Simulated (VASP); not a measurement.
# Fe (Im-3m) in VASP: density of states with PBE

Aim: the density of states of Fe with PBE.

Program: VASP 6.6.1. These are calculated values, not measurements. Logs are shortened: lines on timing, memory, paths and dates and some standing lists are left out, and cuts for length are marked.

**1. The cell of the first run**

Symmetry: Im-3m, No. 229, cubic system. Conventional cell: a = 2.758 Å, b = 2.758 Å, c = 2.758 Å, α = 90.00°, β = 90.00°, γ = 90.00°. Fe (site symmetry m-3m) has 14 Fe at 2.39 to 2.76 Å within 3.2 Å.

**2. Density of states, PBE**

POSCAR reads:

```
Fe
1.0
   -1.3789566335      1.3789566335      1.3789566335
    1.3789566335     -1.3789566335      1.3789566335
    1.3789566335      1.3789566335     -1.3789566335
Fe
1
Direct
    0.0000000000      0.0000000000      0.0000000000
```

INCAR.step1 reads:

```
SYSTEM = Fe
ALGO = Normal
EDIFF = 1E-7
ENCUT = 520
GGA = PE
ISIF = 2
ISMEAR = 0
LASPH = .True.
LCHARG = .True.
LMAXMIX = 4
LREAL = .False.
LWAVE = .False.
NBANDS = 10
NELM = 80
PREC = Accurate
SIGMA = 0.05
```

KPOINTS.step1 reads:

```
k-points
0
Gamma
  22 22 22
  0 0 0
```

INCAR.step2 reads:

```
SYSTEM = Fe
ALGO = Normal
EDIFF = 1E-7
ENCUT = 520
GGA = PE
ICHARG = 11
ISIF = 2
ISMEAR = -5
LASPH = .True.
LCHARG = .False.
LMAXMIX = 4
LORBIT = 10
LREAL = .False.
LWAVE = .False.
NEDOS = 1001
NELM = 80
PREC = Accurate
SIGMA = 0.05
```

KPOINTS.step2 reads:

```
k-points
0
Gamma
  33 33 33
  0 0 0
```

Potentials or basis: VASP PAW PBE potentials, release 64 (Fe).

The run is started by

```bash
$ cat potpaw_PBE.64/Fe/POTCAR > POTCAR
$ cp INCAR.step1 INCAR
$ cp KPOINTS.step1 KPOINTS
$ mpirun -np 1 vasp_std > vasp.out
$ cp INCAR.step2 INCAR
$ cp KPOINTS.step2 KPOINTS
$ mpirun -np 1 vasp_std > vasp.out
```

OUTCAR:

```text
SYSTEM = Fe
   EDIFF = 1E-7
   ENCUT = 520
   GGA = PE
   ICHARG = 11
   ISIF = 2
   ISMEAR = -5
   LASPH = .True.
   LORBIT = 10
   LREAL = .False.
   NELM = 80
   PREC = Accurate

 ion  position               nearest neighbor table
   1  0.000  0.000  0.000-

  LATTYP: Found a body centered cubic cell.
 ALAT       =     2.7579132670

  Lattice vectors:

 A1 = (  -1.3789566335,   1.3789566335,   1.3789566335)
 A2 = (   1.3789566335,  -1.3789566335,   1.3789566335)
 A3 = (   1.3789566335,   1.3789566335,  -1.3789566335)

Analysis of symmetry for initial positions (statically):
=====================================================================
 Subroutine PRICEL returns:
 Original cell was already a primitive cell.

 Routine SETGRP: Setting up the symmetry group for a
 body centered cubic supercell.

 Subroutine GETGRP returns: Found 48 space group operations
 (whereof 48 operations were pure point group operations)
 out of a pool of 48 trial point group operations.

The static configuration has the point symmetry O_h .

Analysis of symmetry for dynamics (positions and initial velocities):
=====================================================================
 Subroutine PRICEL returns:
 Original cell was already a primitive cell.

 Routine SETGRP: Setting up the symmetry group for a
 body centered cubic supercell.

 Subroutine GETGRP returns: Found 48 space group operations
 (whereof 48 operations were pure point group operations)
 out of a pool of 48 trial point group operations.

The dynamic configuration has the point symmetry O_h .

 Subroutine INISYM returns: Found 48 space group operations
 (whereof 48 operations are pure point group operations),
 and found     1 'primitive' translations

----------------------------------------------------------------------------------------

                                     Primitive cell

  volume of cell :      10.4885

  direct lattice vectors                    reciprocal lattice vectors
    -1.378956634  1.378956634  1.378956634     0.000000000  0.362592984  0.362592984
     1.378956634 -1.378956634  1.378956634     0.362592984  0.000000000  0.362592984
     1.378956634  1.378956634 -1.378956634     0.362592984  0.362592984  0.000000000

  length of vectors
[... 80 lines left out ...]
   ENCUT  =  520.0 eV  38.22 Ry    6.18 a.u.   4.44  4.44  4.44*2*pi/ulx,y,z
   NELM   =     80;   NELMIN=  2; NELMDL=  0     # of ELM steps
   EDIFF  = 0.1E-06   stopping-criterion for ELM
   LREAL  =      F    real-space projection
   EDIFFG = 0.1E-05   stopping-criterion for IOM
   NSW    =      0    number of steps for IOM
   IBRION =     -1    ionic relax: 0-MD 1-quasi-New 2-CG
   NFREE  =      0    steps in history (QN), initial steepest desc. (CG)
   ISIF   =      2    stress and relaxation
   ISYM   =      2    0-nonsym 1-usesym 2-fastsym
   POTIM  = 0.5000    time-step for ionic-motion
   TEBEG  =    0.0;   TEEND  =   0.0 temperature during run
   PSTRESS=    0.0 pullay stress
   NELECT =       8.0000    total number of electrons
   NUPDOWN=      -1.0000    fix difference up-down
   EMIN   =  10.00;   EMAX   =-10.00  energy-range for DOS
   EFERMI =   0.00;   METHOD = LEGACY
   ISMEAR =    -5;   SIGMA  =   0.05  broadening in eV -4-tet -1-fermi 0-gaus
   EFERMI_NEDOS =   21; number of points for ismear=-14 and -15
   IALGO  =     38    algorithm
   IMIX   =      4    mixing-type and parameters
     AMIX     =   0.40;   BMIX     =  1.00
     AMIX_MAG =   1.60;   BMIX_MAG =  1.00
  volume/ion in A,a.u.               =      10.49        70.78
  Fermi-wavevector in a.u.,A,eV,Ry     =   1.495779  2.826613 30.441078  2.237356
  Thomas-Fermi vector in A             =   2.607880
   LORBIT       =     10    0 simple, 1 ext, 2 COOP (PROOUT), +10 PAW based schemes
   GGA     = PE    functional components
   LHFCALC =     F    Hartree Fock is set to
   AEXX    =    0.0000 exact exchange contribution
   IVDW    =     0    specifies the selected vdW correction
   LEPSILON=     F    determine dielectric tensor
   LRPA    =     F    only Hartree local field effects (RPA)
 non-spin polarized calculation
 Fermi weights with tetrahedron method with Bloechl corrections
  energy-cutoff  :      520.00
  volume of cell :       10.49
 maximum number of plane-waves:       321
 NGX is ok and might be reduce to    18

 number of electron       7.9999995 magnetization

 Free energy of the ion-electron system (eV)
  ---------------------------------------------------
  ext. energy  EPLUGINS =         0.00000000
  ---------------------------------------------------
  free energy    TOTEN  =        -7.76395846 eV

  energy without entropy =       -7.76395846  energy(sigma->0) =       -7.76395846

 E-fermi :   6.7306     XC(G=0): -13.6189

 val. band max:        6.7633208714   @ k =  -0.4242   0.4242   0.3636
 cond. band min:       6.7245947554   @ k =   0.1212   0.1212   0.0606
 fundamental gap:     -0.0387261160
 Fermi energy:         6.7305918796

 k-point     1 :       0.0000    0.0000    0.0000
  band No.  band energies     occupation
      1      -2.1587      2.00000
      2       4.9413      2.00000
      3       4.9413      2.00000
      4       4.9413      2.00000
      5       6.6828      2.00000
      6       6.6828      2.00000
      7      32.3959      0.00000
      8      32.3959      0.00000
[... 243 lines left out ...]
 k-point    24 :       0.2121    0.0303    0.0000
  band No.  band energies     occupation
      1      -0.0665      2.00000
      2       4.3581      2.00000
      3       4.7187      2.00000
      4       6.1730      2.00000
      5       6.3849      2.00000
      6       6.7666     -0.00578
      7      24.7118      0.00000
      8      29.0499      0.00000

 [... further k-points ...]
[... 5 lines left out ...]
  --------------------------------------------------------------------------------------
  -------------------------------------------------------------------------------------
  Total       -0.0773199     -0.0773199     -0.0773199     -0.0000000     -0.0000000      0.0000000
  in kB      -11.8110992    -11.8110992    -11.8110992     -0.0000000     -0.0000000      0.0000000
  external PRESSURE =     -11.8110992 kB  Pullay stress =       0.0000000 kB

 VOLUME and BASIS-vectors are now :
 -----------------------------------------------------------------------------
  energy-cutoff  :      520.00
  volume of cell :       10.49
      direct lattice vectors                 reciprocal lattice vectors
    -1.378956634  1.378956634  1.378956634     0.000000000  0.362592984  0.362592984
     1.378956634 -1.378956634  1.378956634     0.362592984  0.000000000  0.362592984
     1.378956634  1.378956634 -1.378956634     0.362592984  0.362592984  0.000000000

 POSITION                                       TOTAL-FORCE (eV/Angst)
 -----------------------------------------------------------------------------------
      0.00000      0.00000      0.00000        -0.000000      0.000000     -0.000000
 -----------------------------------------------------------------------------------
    total drift:                                0.000000     -0.000000      0.000000

  FREE ENERGIE OF THE ION-ELECTRON SYSTEM (eV)
  ---------------------------------------------------
  free  energy   TOTEN  =        -7.7639584617 eV

  energy  without entropy=       -7.7639584617  energy(sigma->0) =       -7.76395846

 total charge

# of ion       s       p       d       tot
------------------------------------------
    1        0.514   0.601   6.321   7.436
```

OSZICAR.step1:

```text
N       E                     dE             d eps       ncg     rms          rms(c)
DAV:   1     0.166070020947E+02    0.16607E+02   -0.44239E+03  6970   0.106E+03
DAV:   2    -0.871823295759E+01   -0.25325E+02   -0.24145E+02  6618   0.132E+02
DAV:   3    -0.922518988641E+01   -0.50696E+00   -0.50277E+00  7300   0.233E+01
DAV:   4    -0.922727195099E+01   -0.20821E-02   -0.20818E-02  7020   0.139E+00
DAV:   5    -0.922728663034E+01   -0.14679E-04   -0.14679E-04  7166   0.112E-01    0.119E+01
DAV:   6    -0.787458115981E+01    0.13527E+01   -0.11450E+01  7086   0.530E+01    0.202E+00
DAV:   7    -0.778478927376E+01    0.89792E-01   -0.59221E-01  7208   0.116E+01    0.961E-01
DAV:   8    -0.776952162540E+01    0.15268E-01   -0.13091E-02  9760   0.111E+00    0.336E-01
DAV:   9    -0.776634929957E+01    0.31723E-02   -0.16908E-03  7934   0.328E-01    0.559E-02
DAV:  10    -0.776635538240E+01   -0.60828E-05   -0.76990E-06  7378   0.369E-02    0.131E-02
DAV:  11    -0.776635416060E+01    0.12218E-05   -0.68357E-07  7062   0.885E-03    0.990E-04
DAV:  12    -0.776635426166E+01   -0.10106E-06   -0.85328E-09  3602   0.842E-04    0.246E-04
DAV:  13    -0.776635428050E+01   -0.18846E-07   -0.15629E-09  3400   0.295E-04
   1 F= -.77663543E+01 E0= -.77643259E+01  d E =-.405682E-02
```

Wall time 71 s (1 thread of AMD EPYC 7R13 (Zen 3), shared host); peak memory 0.23 GiB.

Results:

```
Valence electrons inside the program's atomic spheres : Fe 7.44
```

Caveat: the run has no spin polarisation; tetrahedron occupations give inexact forces and stress in metals.
